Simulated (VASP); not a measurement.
Si5PdW:

```
CELL_PARAMETERS angstrom
4.32218 0.00000 0.00000
0.00000 4.32218 0.00000
0.00000 0.00000 5.91894
ATOMIC_POSITIONS crystal
Si 0.00000 0.50000 0.72439
Si 0.50000 0.00000 0.72439
Si 0.00000 0.50000 0.27561
Si 0.50000 0.00000 0.27561
Si 0.50000 0.50000 0.00000
Pd 0.00000 0.00000 0.00000
W 0.00000 0.00000 0.50000
```

- Program: VASP 6.6.1
- Task: relaxation of cell and atoms
- Functional: PBE
- Potentials or basis: VASP PAW PBE potentials, release 64 (Si, Pd, W_sv)
- Cutoff: 600 eV
- k mesh: 8 × 8 × 6
- Occupations: gaussian, width 0.1 eV
- Spin: no spin polarisation

At the start: pressure -0.0 GPa; volume 15.80 Å³/atom.

Q: How do energy, volume and symmetry change on relaxing?

A: Over 9 steps the energy falls by 6.7 meV/atom and the volume is 15.78 Å³/atom (-0.1 %); space group P4/mmm (No. 123, to 0.1 Å) before and after.

Step by step:
```tsv
step	energy change (eV)	largest force (eV/Å)	pressure (GPa)	volume (Å³)
1	0.0000	0.0424	-0.03	110.57
2	-0.0165	0.0586	0.05	110.52
3	-0.0410	0.1310	0.32	110.32
4	-0.0413	0.1513	0.40	110.28
5	-0.0434	0.0369	-0.94	111.27
6	-0.0443	0.0766	-0.48	110.92
7	-0.0466	0.0023	0.15	110.23
8	-0.0467	0.0072	0.07	110.32
9	-0.0467	0.0092	-0.08	110.44
```

Final structure:
```yaml
crystal:
  lattice:
    - [4.40664, 0.00000, 0.00000]
    - [0.00000, 4.40664, 0.00000]
    - [0.00000, 0.00000, 5.68741]
  atoms:
    - { symbol: Si, position: [0.00000, 0.50000, 0.72930] }
    - { symbol: Si, position: [0.50000, 0.00000, 0.72930] }
    - { symbol: Si, position: [0.00000, 0.50000, 0.27070] }
    - { symbol: Si, position: [0.50000, 0.00000, 0.27070] }
    - { symbol: Si, position: [0.50000, 0.50000, 0.00000] }
    - { symbol: Pd, position: [0.00000, 0.00000, 0.00000] }
    - { symbol: W, position: [0.00000, 0.00000, 0.50000] }
```

The PBE cell relaxation behind this (7 atoms in its input) took 13 min of wall time on one MPI rank of virtual AMD Turin. Command: `mpirun -np 1 vasp_std > vasp.out`. The host was shared with other jobs.
